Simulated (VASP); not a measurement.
# PtPb (P6_3/mmc) in VASP: single point with LDA

Aim: the single point of PtPb with LDA.

Everything below comes from runs of VASP 6.6.1. Logs are shortened: lines on timing, memory, paths and dates and some standing lists are left out, and cuts for length are marked.

## Step 1: The cell of the first run

It takes space group P6_3/mmc (No. 194, hexagonal). The conventional cell has a = 4.333 Å, b = 4.333 Å, c = 5.563 Å, α = 90.00°, β = 90.00°, γ = 120.00°. Pt (site symmetry -6m2) has 6 Pb at 2.86 Å and 6 Pt at 3.74 Å within 3.8 Å. Within 3.7 Å of Pb (site symmetry -3m) lie 2 Pb at 2.78 Å and 6 Pt at 2.86 Å.

## Step 2: Single point, LDA (22.62 Å³/atom)

The input, INCAR:

```
PREC     = Accurate       # precision mode
ENCUT    = 520            # plane-wave cutoff, eV
EDIFF    = 1E-7           # SCF threshold, eV
ISMEAR   = -1             # smearing method
SIGMA    = 0.05           # smearing width, eV
LREAL    = False          # projectors in reciprocal space
LASPH    = True           # aspherical terms in the spheres
NELM     = 60             # most SCF steps
ALGO     = Normal         # electronic algorithm
ISIF     = 2              # what is computed and relaxed
LWAVE    = False          # write WAVECAR
LCHARG   = True           # write CHGCAR
LELF     = True           # ELF
LVHAR    = True         
NBANDS   = 32             # bands
```

The input, KPOINTS:

```
Automatic mesh
0
Gamma
  10 10 7
```

The input, POSCAR:

```
PtPb
1.0
    4.3333553933      0.0000000000      0.0000000000
   -2.1666776967      3.7527958542      0.0000000000
    0.0000000000      0.0000000000      5.5630075591
Pt Pb
2 2
Direct
    0.3333333333      0.6666666667      0.2500000000
    0.6666666667      0.3333333333      0.7500000000
    0.0000000000      0.0000000000      0.0000000000
    0.0000000000      0.0000000000      0.5000000000
```

Potentials or basis: VASP PAW LDA potentials, release 64 (Pt, Pb_d).

The run is started by

```
> cat potpaw_LDA.64/Pt/POTCAR potpaw_LDA.64/Pb_d/POTCAR > POTCAR
> mpirun -np 1 vasp_std > vasp.out
```

OUTCAR:

```text
PREC = Accurate
   ENCUT = 520
   EDIFF = 1E-7
   ISMEAR = -1
   LREAL = False
   LASPH = True
   NELM = 60
   ISIF = 2

 ion  position               nearest neighbor table
   1  0.333  0.667  0.250-   3 2.86   4 2.86   3 2.86   4 2.86   3 2.86   4 2.86
   2  0.667  0.333  0.750-   3 2.86   4 2.86   3 2.86   4 2.86   3 2.86   4 2.86
   3  0.000  0.000  0.000-   4 2.78   4 2.78   1 2.86   2 2.86   2 2.86   1 2.86   2 2.86   1 2.86

   4  0.000  0.000  0.500-   3 2.78   3 2.78   1 2.86   2 2.86   2 2.86   1 2.86   2 2.86   1 2.86

  LATTYP: Found a hexagonal cell.
 ALAT       =     4.3333553933
 C/A-ratio  =     1.2837644398

  Lattice vectors:

 A1 = (   4.3333553933,   0.0000000000,   0.0000000000)
 A2 = (  -2.1666776967,   3.7527958542,   0.0000000000)
 A3 = (   0.0000000000,   0.0000000000,   5.5630075591)

Analysis of symmetry for initial positions (statically):
=====================================================================
 Subroutine PRICEL returns:
 Original cell was already a primitive cell.

 Routine SETGRP: Setting up the symmetry group for a
 hexagonal supercell.

 Subroutine GETGRP returns: Found 24 space group operations
 (whereof 12 operations were pure point group operations)
 out of a pool of 24 trial point group operations.

The static configuration has the point symmetry D_3d.
 The point group associated with its full space group is D_6h.

Analysis of symmetry for dynamics (positions and initial velocities):
=====================================================================
 Subroutine PRICEL returns:
 Original cell was already a primitive cell.

 Routine SETGRP: Setting up the symmetry group for a
 hexagonal supercell.

 Subroutine GETGRP returns: Found 24 space group operations
 (whereof 12 operations were pure point group operations)
 out of a pool of 24 trial point group operations.

The dynamic configuration has the point symmetry D_3d.
 The point group associated with its full space group is D_6h.

 Subroutine INISYM returns: Found 24 space group operations
 (whereof 12 operations are pure point group operations),
 and found     1 'primitive' translations

----------------------------------------------------------------------------------------

                                     Primitive cell

  volume of cell :      90.4667

  direct lattice vectors                    reciprocal lattice vectors
     4.333355393  0.000000000  0.000000000     0.230768056  0.133233999  0.000000000
    -2.166677697  3.752795854  0.000000000     0.000000000  0.266467998  0.000000000
     0.000000000  0.000000000  5.563007559     0.000000000  0.000000000  0.179758879

  length of vectors
     4.333355393  4.333355393  5.563007559     0.266467998  0.266467998  0.179758879

  position of ions in fractional coordinates (direct lattice)
     0.333333333  0.666666667  0.250000000
     0.666666667  0.333333333  0.750000000
     0.000000000  0.000000000  0.000000000
     0.000000000  0.000000000  0.500000000

  ion indices of the primitive-cell ions
   primitive index   ion index
                 1           1
                 2           2
                 3           3
                 4           4

----------------------------------------------------------------------------------------

 KPOINTS: Automatic mesh

Automatic generation of k-mesh.
 Grid dimensions read from file:
 generate k-points for:   10   10    7

 Generating k-lattice:

  Cartesian coordinates                     Fractional coordinates (reciprocal lattice)
     0.023076806  0.013323400  0.000000000     0.100000000  0.000000000  0.000000000
     0.000000000  0.026646800  0.000000000     0.000000000  0.100000000  0.000000000
     0.000000000  0.000000000  0.025679840     0.000000000  0.000000000  0.142857143

  Length of vectors
     0.026646800  0.026646800  0.025679840

  Shift w.r.t. Gamma in fractional coordinates (k-lattice)
     0.000000000  0.000000000  0.000000000

 Subroutine IBZKPT returns following result:
 ===========================================

 Found     56 irreducible k-points:

 Following reciprocal coordinates:
            Coordinates               Weight
  0.000000  0.000000  0.000000      1.000000
  0.100000  0.000000  0.000000      6.000000
  0.200000  0.000000  0.000000      6.000000
  0.300000 -0.000000  0.000000      6.000000
  0.400000  0.000000  0.000000      6.000000
  0.500000  0.000000  0.000000      3.000000
[... 16 lines left out ...]
  0.300000  0.100000  0.142857     24.000000
  0.400000  0.100000  0.142857     24.000000
 [... further k-points ...]
   k-points           NKPTS =     56   k-points in BZ     NKDIM =     56   number of bands    NBANDS=     32
   number of dos      NEDOS =    301   number of ions     NIONS =      4
   total plane-waves  NPLWV =  43008
   dimension x,y,z NGX =    32 NGY =   32 NGZ =   42
   dimension x,y,z NGXF=    64 NGYF=   64 NGZF=   84
   ions per type =               2   2
   NGX,Y,Z   is equivalent  to a cutoff of  12.28, 12.28, 12.55 a.u.
   NGXF,Y,Z  is equivalent  to a cutoff of  24.55, 24.55, 25.10 a.u.
 SYSTEM =  unknown system
   PREC   = accura    normal or accurate (medium, high low for compatibility)
   ISTART =      0    job   : 0-new  1-cont  2-samecut
   ICHARG =      2    charge: 1-file 2-atom 10-const
   ISPIN  =      1    spin polarized calculation?
   LNONCOLLINEAR =      F non collinear calculations
   LSORBIT =      F    spin-orbit coupling
   LASPH  =      T    aspherical Exc in radial PAW
   ENCUT  =  520.0 eV  38.22 Ry    6.18 a.u.   8.06  8.06 10.34*2*pi/ulx,y,z
   NELM   =     60;   NELMIN=  2; NELMDL= -5     # of ELM steps
   EDIFF  = 0.1E-06   stopping-criterion for ELM
   LREAL  =      F    real-space projection
   EDIFFG = 0.1E-05   stopping-criterion for IOM
   NSW    =      0    number of steps for IOM
   IBRION =     -1    ionic relax: 0-MD 1-quasi-New 2-CG
   NFREE  =      0    steps in history (QN), initial steepest desc. (CG)
   ISIF   =      2    stress and relaxation
   ISYM   =      2    0-nonsym 1-usesym 2-fastsym
   POTIM  = 0.5000    time-step for ionic-motion
   TEBEG  =    0.0;   TEEND  =   0.0 temperature during run
   PSTRESS=    0.0 pullay stress
   NELECT =      48.0000    total number of electrons
   NUPDOWN=      -1.0000    fix difference up-down
   EMIN   =  10.00;   EMAX   =-10.00  energy-range for DOS
   EFERMI =   0.00;   METHOD = LEGACY
   ISMEAR =    -1;   SIGMA  =   0.05  broadening in eV -4-tet -1-fermi 0-gaus
   EFERMI_NEDOS =   21; number of points for ismear=-14 and -15
   IALGO  =     38    algorithm
   IMIX   =      4    mixing-type and parameters
     AMIX     =   0.40;   BMIX     =  1.00
     AMIX_MAG =   1.60;   BMIX_MAG =  1.00
  volume/ion in A,a.u.               =      22.62       152.62
  Fermi-wavevector in a.u.,A,eV,Ry     =   1.325335  2.504520 23.898802  1.756512
  Thomas-Fermi vector in A             =   2.454803
   LORBIT       =      0    0 simple, 1 ext, 2 COOP (PROOUT), +10 PAW based schemes
   GGA     = CA    functional components
   LHFCALC =     F    Hartree Fock is set to
   AEXX    =    0.0000 exact exchange contribution
   IVDW    =     0    specifies the selected vdW correction
   LEPSILON=     F    determine dielectric tensor
   LRPA    =     F    only Hartree local field effects (RPA)
 non-spin polarized calculation
  energy-cutoff  :      520.00
  volume of cell :       90.47
 maximum number of plane-waves:      2458
   NGX = 17   NGY = 17   NGZ = 21

 number of electron      48.0000003 magnetization

 Free energy of the ion-electron system (eV)
  ---------------------------------------------------
  ext. energy  EPLUGINS =         0.00000000
  ---------------------------------------------------
  free energy    TOTEN  =       -21.79025144 eV

  energy without entropy =      -21.76669538  energy(sigma->0) =      -21.77847341

 E-fermi :   7.8583     XC(G=0): -11.4927

 val. band max:        7.8482922448   @ k =   0.3000   0.1000   0.1429
 cond. band min:       7.8674688913   @ k =   0.2000   0.2000   0.1429
 fundamental gap:      0.0191766465
 Fermi energy:         7.8583426064

 k-point     1 :       0.0000    0.0000    0.0000
  band No.  band energies     occupation
      1     -10.1315      2.00000
      2      -9.4634      2.00000
      3      -9.4634      2.00000
      4      -8.9861      2.00000
      5      -8.9861      2.00000
      6      -8.9417      2.00000
[... 24 lines left out ...]
     31      13.5598      0.00000
     32      14.9475      0.00000

 k-point     2 :       0.1000    0.0000    0.0000
  band No.  band energies     occupation
      1     -10.1305      2.00000
      2      -9.4664      2.00000
      3      -9.4624      2.00000
      4      -8.9892      2.00000
      5      -8.9832      2.00000
      6      -8.9381      2.00000
[... 24 lines left out ...]
     31      14.3740      0.00000
     32      16.2335      0.00000

 k-point     3 :       0.2000    0.0000    0.0000
  band No.  band energies     occupation
      1     -10.1281      2.00000
      2      -9.4742      2.00000
      3      -9.4598      2.00000
      4      -8.9971      2.00000
      5      -8.9754      2.00000
      6      -8.9284      2.00000
[... 24 lines left out ...]
     31      15.2359      0.00000
     32      15.6630      0.00000

 k-point     4 :       0.3000   -0.0000    0.0000
  band No.  band energies     occupation
      1     -10.1250      2.00000
      2      -9.4837      2.00000
      3      -9.4565      2.00000
      4      -9.0070      2.00000
      5      -8.9657      2.00000
      6      -8.9167      2.00000
[... 24 lines left out ...]
     31      15.1867      0.00000
     32      15.2710      0.00000

 k-point     5 :       0.4000    0.0000    0.0000
  band No.  band energies     occupation
      1     -10.1226      2.00000
      2      -9.4914      2.00000
      3      -9.4538      2.00000
      4      -9.0150      2.00000
      5      -8.9579      2.00000
      6      -8.9074      2.00000
[... 584 lines left out ...]
     31      15.1116      0.00000
     32      15.8256      0.00000

 k-point    22 :       0.2000    0.1000    0.1429
  band No.  band energies     occupation
      1     -10.0450      2.00000
      2      -9.4467      2.00000
      3      -9.4273      2.00000
      4      -8.9966      2.00000
      5      -8.9674      2.00000
      6      -8.9277      2.00000
[... 24 lines left out ...]
     31      15.2589      0.00000
     32      15.8134      0.00000

 k-point    23 :       0.3000    0.1000    0.1429
  band No.  band energies     occupation
      1     -10.0421      2.00000
      2      -9.4541      2.00000
      3      -9.4255      2.00000
      4      -9.0033      2.00000
      5      -8.9598      2.00000
      6      -8.9178      2.00000
[... 24 lines left out ...]
     31      15.2089      0.00000
     32      16.3919      0.00000

 k-point    24 :       0.4000    0.1000    0.1429
  band No.  band energies     occupation
      1     -10.0403      2.00000
      2      -9.4586      2.00000
      3      -9.4243      2.00000
      4      -9.0074      2.00000
      5      -8.9550      2.00000
      6      -8.9118      2.00000
[... 24 lines left out ...]
     31      15.0240      0.00000
     32      17.4072      0.00000

 [... further k-points ...]
[... 5 lines left out ...]
  --------------------------------------------------------------------------------------
  -------------------------------------------------------------------------------------
  Total       -4.2650144     -4.2650144      8.7506291      0.0000000     -0.0000000      0.0000000
  in kB      -75.5339479    -75.5339479    154.9747556      0.0000000     -0.0000000      0.0000000
  external PRESSURE =       1.3022866 kB  Pullay stress =       0.0000000 kB

 VOLUME and BASIS-vectors are now :
 -----------------------------------------------------------------------------
  energy-cutoff  :      520.00
  volume of cell :       90.47
      direct lattice vectors                 reciprocal lattice vectors
     4.333355393  0.000000000  0.000000000     0.230768056  0.133233999  0.000000000
    -2.166677697  3.752795854  0.000000000     0.000000000  0.266467998  0.000000000
     0.000000000  0.000000000  5.563007559     0.000000000  0.000000000  0.179758879

 POSITION                                       TOTAL-FORCE (eV/Angst)
 -----------------------------------------------------------------------------------
     -0.00000      2.50186      1.39075         0.000000     -0.000000      0.000000
      2.16668      1.25093      4.17226        -0.000000      0.000000      0.000000
      0.00000      0.00000      0.00000        -0.000000      0.000000      0.000000
      0.00000      0.00000      2.78150        -0.000000      0.000000      0.000000
 -----------------------------------------------------------------------------------
    total drift:                                0.000000     -0.000000      0.000000

  FREE ENERGIE OF THE ION-ELECTRON SYSTEM (eV)
  ---------------------------------------------------
  free  energy   TOTEN  =       -21.7902514371 eV

  energy  without entropy=      -21.7666953830  energy(sigma->0) =      -21.77847341
```

Run time: 3.1 min. Hardware: 1 thread of Intel Xeon Platinum 8259CL at 2.50GHz (Skylake/Cascade Lake), shared host; peak memory 0.26 GiB.

Results:

```
Free energy            : -21.7903 eV
Pressure               : 0.1 GPa
Band gap on the k mesh : zero (bands 24 and 25 overlap by 2.56 eV)
```

Stress tensor (GPa, compression positive):
```
-7.55  0.00  0.00
 0.00 -7.55  0.00
 0.00  0.00 15.50
```

Caveat: the stress differs along the axes, from -8 to 15 GPa; spin-orbit coupling is left out, which moves the levels of the heavy elements.
